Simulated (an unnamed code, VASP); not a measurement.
## ZnS: VASP beside the unnamed code

```
CELL_PARAMETERS angstrom
3.84924 0.00000 0.00000
0.00000 5.44365 0.00000
0.00000 0.00000 19.77382
ATOMIC_POSITIONS crystal
Zn 0.00000 0.04704 0.37692
Zn 0.50000 0.47980 0.44463
Zn 0.00000 0.97980 0.55537
Zn 0.50000 0.54704 0.62308
S 0.50000 0.24248 0.34681
S 0.00000 0.73068 0.45383
S 0.50000 0.23068 0.54617
S 0.00000 0.74248 0.65319
```

Alike in both runs: functional PBE; k mesh 8 × 6 × 1; occupations gaussian, width 0.03 eV; no spin polarisation.

The unnamed code relaxed the structure, and its values are those at the end. VASP's run is a single point on that final structure, the one shown.

|  | VASP | unnamed code |
| --- | --- | --- |
| version | VASP 6.6.1 | unnamed code |
| potentials or method | VASP PAW PBE potentials, release 64 (Zn, S) | scalar-relativistic, plane waves, PAW |
| plane-wave cutoff (eV) | 400 | 420 |
| valence electrons in the cell | 72 | 72 |

|  | VASP | unnamed code | unnamed code less VASP |
| --- | --- | --- | --- |
| gap on the k mesh at the Fermi level (eV) | 2.43 | 2.42 | -0.014 |
| least direct gap on the mesh (eV) | 2.43 | 2.42 | -0.014 |
| rms of the force components (eV/Å) | 0.007 | 0.002 | -0.0052 |

Run times:

- unnamed code: 75 s of wall time on 2 threads of an AMD EPYC 7R13 (Zen 3), started by `dft run input.yaml --threads 2 --pin off --max-ram 32768MiB --backend cpu --events-out ev --progress --plain --runs-dir out`.

Each run was timed once on a shared host, so it is rough. The unnamed code's time covers its whole relaxation, of 6 steps. The unnamed code was a development build. These times show the scale of the cost.
